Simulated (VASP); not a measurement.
ZnO, 36 atoms in the cell. It takes space group P6_3mc (No. 186, hexagonal). Conventional cell: a = 3.235 Å, b = 3.235 Å, c = 5.212 Å, α = 90.00°, β = 90.00°, γ = 120.00°. Zn (site symmetry 3m) has 4 O at 1.97 to 1.98 Å within 2.6 Å. Within 2.6 Å of Zn (site symmetry 3m) lie 4 O at 1.97 to 1.98 Å. Within 2.6 Å of O (site symmetry 3m) lie 4 Zn at 1.97 to 1.98 Å. O (site symmetry 3m) has 4 Zn at 1.97 to 1.98 Å within 2.6 Å. 

- Program: VASP 6.6.1
- Task: single point
- Functional: r2SCAN
- Potentials or basis: VASP PAW PBE potentials, release 64 (Zn, O)
- Cutoff: 520 eV
- k mesh: 2 × 2 × 2, shifted
- Occupations: gaussian, width 0.01 eV
- Spin: no spin polarisation
- Dipole correction: no
- Further INCAR settings: LREAL = Auto; ALGO = Normal; EDIFF = 1e-06; NBANDS = 186

Potentials or basis: VASP PAW PBE potentials, release 64 (Zn, O).

Command:

```sh
$ cat potpaw_PBE.64/Zn/POTCAR potpaw_PBE.64/O/POTCAR > POTCAR
$ cp INCAR.step1 INCAR
$ mpirun -np 1 vasp_std > vasp.out
$ cp INCAR.step2 INCAR
$ mpirun -np 1 vasp_std > vasp.out
```

Hardware: 1 thread of Oxide Virtual Turin-like Processor (shared host).

How long does it take, and how much memory?

Wall time 14 min on 1 thread of Oxide Virtual Turin-like Processor (shared host), peak memory 0.56 GiB. Counts: k points 2.
